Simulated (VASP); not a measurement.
# Zr2S (Pn-3m) in VASP: relaxation of cell and atoms with PBE

Aim: the relaxation of cell and atoms of Zr2S with PBE.

Everything below comes from runs of VASP 6.6.1. Logs are shortened: lines on timing, memory, paths and dates and some standing lists are left out, and cuts for length are marked.

### 1 The cell of the first run

Symmetry: Pn-3m, No. 224, cubic system. The conventional cell has a = 5.473 Å, b = 5.473 Å, c = 5.473 Å, α = 90.00°, β = 90.00°, γ = 90.00°. Zr (site symmetry -3m) has 2 S at 2.37 Å within 3.1 Å. Within 3.1 Å of S (site symmetry -43m) lie 4 Zr at 2.37 Å.

The cell was generated, and may not be a known phase.

### 2 Relaxation of cell and atoms, PBE

INCAR reads:

```
PREC = Accurate
ENCUT = 500
EDIFF = 1E-7
ISMEAR = 0
SIGMA = 0.1
LREAL = F
LASPH = T
NELM = 120
ALGO = Normal
ISIF = 3
LWAVE = F
LCHARG = F
GGA = PE
IBRION = 2
NSW = 100
EDIFFG = -0.01
GGA_COMPAT = F
NELMIN = 4
```

KPOINTS reads:

```
regular mesh
0
Gamma
  8 8 8
```

POSCAR reads:

```
Zr2S
1.0
    5.4731052314      0.0000000000      0.0000000000
    0.0000000000      5.4731052314      0.0000000000
    0.0000000000      0.0000000000      5.4731052314
Zr S
4 2
Direct
    0.2500000000      0.2500000000      0.7500000000
    0.7500000000      0.2500000000      0.2500000000
    0.2500000000      0.7500000000      0.2500000000
    0.7500000000      0.7500000000      0.7500000000
    0.0000000000      0.0000000000      0.0000000000
    0.5000000000      0.5000000000      0.5000000000
```

Potentials or basis: VASP PAW PBE potentials, release 64 (Zr_sv, S).

Launch:

```sh
cat potpaw_PBE.64/Zr_sv/POTCAR potpaw_PBE.64/S/POTCAR > POTCAR
mpirun -np 1 vasp_std > vasp.out
```

OUTCAR:

```text
PREC = Accurate
   ENCUT = 500
   EDIFF = 1E-7
   ISMEAR = 0
   LREAL = F
   LASPH = T
   NELM = 120
   ISIF = 3
   GGA = PE
   IBRION = 2
   NSW = 100
   EDIFFG = -0.01
   NELMIN = 4

 ion  position               nearest neighbor table
   1  0.250  0.250  0.750-   5 2.37   6 2.37   4 3.87   2 3.87   3 3.87   2 3.87   3 3.87   3 3.87
                             4 3.87   3 3.87   2 3.87   4 3.87   2 3.87   4 3.87
   2  0.750  0.250  0.250-   5 2.37   6 2.37   4 3.87   1 3.87   3 3.87   1 3.87   4 3.87   3 3.87
                             4 3.87   4 3.87   1 3.87   3 3.87   1 3.87   3 3.87
   3  0.250  0.750  0.250-   5 2.37   6 2.37   4 3.87   1 3.87   2 3.87   1 3.87   4 3.87   1 3.87
                             2 3.87   1 3.87   2 3.87   4 3.87   4 3.87   2 3.87
   4  0.750  0.750  0.750-   5 2.37   6 2.37   3 3.87   1 3.87   2 3.87   2 3.87   3 3.87   1 3.87
                             2 3.87   2 3.87   1 3.87   3 3.87   3 3.87   1 3.87
   5  0.000  0.000  0.000-   1 2.37   2 2.37   3 2.37   4 2.37
   6  0.500  0.500  0.500-   1 2.37   2 2.37   3 2.37   4 2.37

  LATTYP: Found a simple cubic cell.
 ALAT       =     5.4731052314

  Lattice vectors:

 A1 = (   5.4731052314,   0.0000000000,   0.0000000000)
 A2 = (   0.0000000000,   5.4731052314,   0.0000000000)
 A3 = (   0.0000000000,   0.0000000000,   5.4731052314)

Analysis of symmetry for initial positions (statically):
=====================================================================
 Subroutine PRICEL returns:
 Original cell was already a primitive cell.

 Routine SETGRP: Setting up the symmetry group for a
 simple cubic supercell.

 Subroutine GETGRP returns: Found 48 space group operations
 (whereof 24 operations were pure point group operations)
 out of a pool of 48 trial point group operations.

The static configuration has the point symmetry T_d .
 The point group associated with its full space group is O_h .

Analysis of symmetry for dynamics (positions and initial velocities):
=====================================================================
 Subroutine PRICEL returns:
 Original cell was already a primitive cell.

 Routine SETGRP: Setting up the symmetry group for a
 simple cubic supercell.

 Subroutine GETGRP returns: Found 48 space group operations
 (whereof 24 operations were pure point group operations)
 out of a pool of 48 trial point group operations.

The dynamic configuration has the point symmetry T_d .
 The point group associated with its full space group is O_h .

 Subroutine INISYM returns: Found 48 space group operations
 (whereof 24 operations are pure point group operations),
 and found     1 'primitive' translations

----------------------------------------------------------------------------------------

                                     Primitive cell

  volume of cell :     163.9462

  direct lattice vectors                    reciprocal lattice vectors
     5.473105231  0.000000000  0.000000000     0.182711634  0.000000000  0.000000000
     0.000000000  5.473105231  0.000000000     0.000000000  0.182711634  0.000000000
     0.000000000  0.000000000  5.473105231     0.000000000  0.000000000  0.182711634

  length of vectors
     5.473105231  5.473105231  5.473105231     0.182711634  0.182711634  0.182711634

  position of ions in fractional coordinates (direct lattice)
     0.250000000  0.250000000  0.750000000
     0.750000000  0.250000000  0.250000000
     0.250000000  0.750000000  0.250000000
     0.750000000  0.750000000  0.750000000
     0.000000000  0.000000000  0.000000000
     0.500000000  0.500000000  0.500000000

  ion indices of the primitive-cell ions
   primitive index   ion index
                 1           1
                 2           2
                 3           3
                 4           4
                 5           5
                 6           6

----------------------------------------------------------------------------------------

 KPOINTS: regular mesh

Automatic generation of k-mesh.
 Grid dimensions read from file:
 generate k-points for:    8    8    8

 Generating k-lattice:

  Cartesian coordinates                     Fractional coordinates (reciprocal lattice)
     0.022838954  0.000000000  0.000000000     0.125000000  0.000000000  0.000000000
     0.000000000  0.022838954  0.000000000     0.000000000  0.125000000  0.000000000
     0.000000000  0.000000000  0.022838954     0.000000000  0.000000000  0.125000000

  Length of vectors
     0.022838954  0.022838954  0.022838954

  Shift w.r.t. Gamma in fractional coordinates (k-lattice)
     0.000000000  0.000000000  0.000000000

 Subroutine IBZKPT returns following result:
 ===========================================

 Found     35 irreducible k-points:

 Following reciprocal coordinates:
            Coordinates               Weight
  0.000000  0.000000  0.000000      1.000000
  0.125000  0.000000  0.000000      6.000000
  0.250000  0.000000  0.000000      6.000000
  0.375000  0.000000  0.000000      6.000000
  0.500000  0.000000  0.000000      3.000000
  0.125000  0.125000  0.000000     12.000000
[... 16 lines left out ...]
  0.375000  0.375000  0.125000     24.000000
  0.500000  0.375000  0.125000     24.000000
 [... further k-points ...]
   k-points           NKPTS =     35   k-points in BZ     NKDIM =     35   number of bands    NBANDS=     36
   number of dos      NEDOS =    301   number of ions     NIONS =      6
   total plane-waves  NPLWV =  64000
   dimension x,y,z NGX =    40 NGY =   40 NGZ =   40
   dimension x,y,z NGXF=    80 NGYF=   80 NGZF=   80
   ions per type =               4   2
   NGX,Y,Z   is equivalent  to a cutoff of  12.15, 12.15, 12.15 a.u.
   NGXF,Y,Z  is equivalent  to a cutoff of  24.30, 24.30, 24.30 a.u.
 SYSTEM =  unknown system
   PREC   = accura    normal or accurate (medium, high low for compatibility)
   ISTART =      0    job   : 0-new  1-cont  2-samecut
   ICHARG =      2    charge: 1-file 2-atom 10-const
   ISPIN  =      1    spin polarized calculation?
   LNONCOLLINEAR =      F non collinear calculations
   LSORBIT =      F    spin-orbit coupling
   LASPH  =      T    aspherical Exc in radial PAW
   ENCUT  =  500.0 eV  36.75 Ry    6.06 a.u.   9.98  9.98  9.98*2*pi/ulx,y,z
   NELM   =    120;   NELMIN=  4; NELMDL= -5     # of ELM steps
   EDIFF  = 0.1E-06   stopping-criterion for ELM
   LREAL  =      F    real-space projection
   EDIFFG = -.1E-01   stopping-criterion for IOM
   NSW    =    100    number of steps for IOM
   IBRION =      2    ionic relax: 0-MD 1-quasi-New 2-CG
   NFREE  =      1    steps in history (QN), initial steepest desc. (CG)
   ISIF   =      3    stress and relaxation
   ISYM   =      2    0-nonsym 1-usesym 2-fastsym
   POTIM  = 0.5000    time-step for ionic-motion
   TEBEG  =    0.0;   TEEND  =   0.0 temperature during run
   PSTRESS=    0.0 pullay stress
   NELECT =      60.0000    total number of electrons
   NUPDOWN=      -1.0000    fix difference up-down
   EMIN   =  10.00;   EMAX   =-10.00  energy-range for DOS
   EFERMI =   0.00;   METHOD = LEGACY
   ISMEAR =     0;   SIGMA  =   0.10  broadening in eV -4-tet -1-fermi 0-gaus
   EFERMI_NEDOS =   21; number of points for ismear=-14 and -15
   IALGO  =     38    algorithm
   IMIX   =      4    mixing-type and parameters
     AMIX     =   0.40;   BMIX     =  1.00
     AMIX_MAG =   1.60;   BMIX_MAG =  1.00
  volume/ion in A,a.u.               =      27.32       184.39
  Fermi-wavevector in a.u.,A,eV,Ry     =   1.171003  2.212875 18.656971  1.371249
  Thomas-Fermi vector in A             =   2.307453
   LORBIT       =      0    0 simple, 1 ext, 2 COOP (PROOUT), +10 PAW based schemes
   GGA     = PE    functional components
   LHFCALC =     F    Hartree Fock is set to
   AEXX    =    0.0000 exact exchange contribution
   IVDW    =     0    specifies the selected vdW correction
   LEPSILON=     F    determine dielectric tensor
   LRPA    =     F    only Hartree local field effects (RPA)
 conjugate gradient relaxation of ions
 non-spin polarized calculation
 Gauss-broadening in eV      SIGMA  =   0.10
  energy-cutoff  :      500.00
  volume of cell :      163.95
 maximum number of plane-waves:      4224
 NGX is ok and might be reduce to    40
   NGX = 19   NGY = 19   NGZ = 19

--------------------------------------- Ionic step        1  -------------------------------------------

 number of electron      59.9999994 magnetization

 Free energy of the ion-electron system (eV)
  ---------------------------------------------------
  ext. energy  EPLUGINS =         0.00000000
  ---------------------------------------------------
  free energy    TOTEN  =       -42.46832233 eV

  energy without entropy =      -42.40231784  energy(sigma->0) =      -42.43532008

------------------------ aborting loop because EDIFF is reached ----------------------------------------

  FORCE on cell =-STRESS in cart. coord.  units (eV):
  Direction    XX          YY          ZZ          XY          YZ          ZX
  --------------------------------------------------------------------------------------
  -------------------------------------------------------------------------------------
  Total        0.0831935      0.0831935      0.0831935      0.0000000      0.0000000     -0.0000000
  in kB        0.8130148      0.8130148      0.8130148      0.0000000      0.0000000     -0.0000000
  external PRESSURE =       0.8130148 kB  Pullay stress =       0.0000000 kB
[... 65 lines left out ...]
  energy  without entropy=      -42.4021761893  energy(sigma->0) =      -42.43525372

--------------------------------------- Ionic step        3  -------------------------------------------

 number of electron      59.9999994 magnetization

 Free energy of the ion-electron system (eV)
  ---------------------------------------------------
  ext. energy  EPLUGINS =         0.00000000
  ---------------------------------------------------
  free energy    TOTEN  =       -42.46836557 eV

  energy without entropy =      -42.40228177  energy(sigma->0) =      -42.43532367

 E-fermi :   6.1492     XC(G=0):  -9.6088

 val. band max:        6.1418125932   @ k =   0.3750   0.0000   0.0000
 cond. band min:       6.1518377566   @ k =   0.5000   0.2500   0.2500
 fundamental gap:      0.0100251634
 Fermi energy:         6.1492451407

 k-point     1 :       0.0000    0.0000    0.0000
  band No.  band energies     occupation
      1     -43.4391      2.00000
      2     -43.4210      2.00000
      3     -43.4210      2.00000
      4     -43.4210      2.00000
      5     -21.8264      2.00000
      6     -21.5637      2.00000
[... 925 lines left out ...]
     35       7.1260      0.00000
     36       7.1656      0.00000

 [... further k-points ...]

------------------------ aborting loop because EDIFF is reached ----------------------------------------

  FORCE on cell =-STRESS in cart. coord.  units (eV):
  Direction    XX          YY          ZZ          XY          YZ          ZX
  --------------------------------------------------------------------------------------
  -------------------------------------------------------------------------------------
  Total        0.0017844      0.0017844      0.0017844     -0.0000000     -0.0000000     -0.0000000
  in kB        0.0174193      0.0174193      0.0174193     -0.0000000     -0.0000000     -0.0000000
  external PRESSURE =       0.0174193 kB  Pullay stress =       0.0000000 kB
[... 21 lines left out ...]
  FREE ENERGIE OF THE ION-ELECTRON SYSTEM (eV)
  ---------------------------------------------------
  free  energy   TOTEN  =       -42.4683655740 eV

  energy  without entropy=      -42.4022817693  energy(sigma->0) =      -42.43532367

 reached required accuracy - stopping structural energy minimisation
```

It took 9 min on 1 thread of Oxide Virtual Turin-like, shared host; peak memory 0.3 GiB.

What came out:

- Free energy: -42.4684 eV
- Relaxed volume: 27.35 Å³/atom
- Relaxed cell: a = 5.475 Å, b = 5.475 Å, c = 5.475 Å, α = 90.00°, β = 90.00°, γ = 90.00°
- Space group after relaxing (to 0.1 Å): Pn-3m (No. 224)
- Energy gained by relaxing: 0.0 meV/atom
- Ionic steps: 3
- Pressure after relaxing: 0.0 GPa
- Band gap on the k mesh: zero (bands 30 and 31 overlap by 0.64 eV)

Final structure:
```yaml
crystal:
  lattice:
    - [5.47503, 0.00000, 0.00000]
    - [0.00000, 5.47503, 0.00000]
    - [0.00000, 0.00000, 5.47503]
  atoms:
    - { symbol: Zr, position: [0.25000, 0.25000, 0.75000] }
    - { symbol: Zr, position: [0.75000, 0.25000, 0.25000] }
    - { symbol: Zr, position: [0.25000, 0.75000, 0.25000] }
    - { symbol: Zr, position: [0.75000, 0.75000, 0.75000] }
    - { symbol: S, position: [0.00000, 0.00000, 0.00000] }
    - { symbol: S, position: [0.50000, 0.50000, 0.50000] }
```
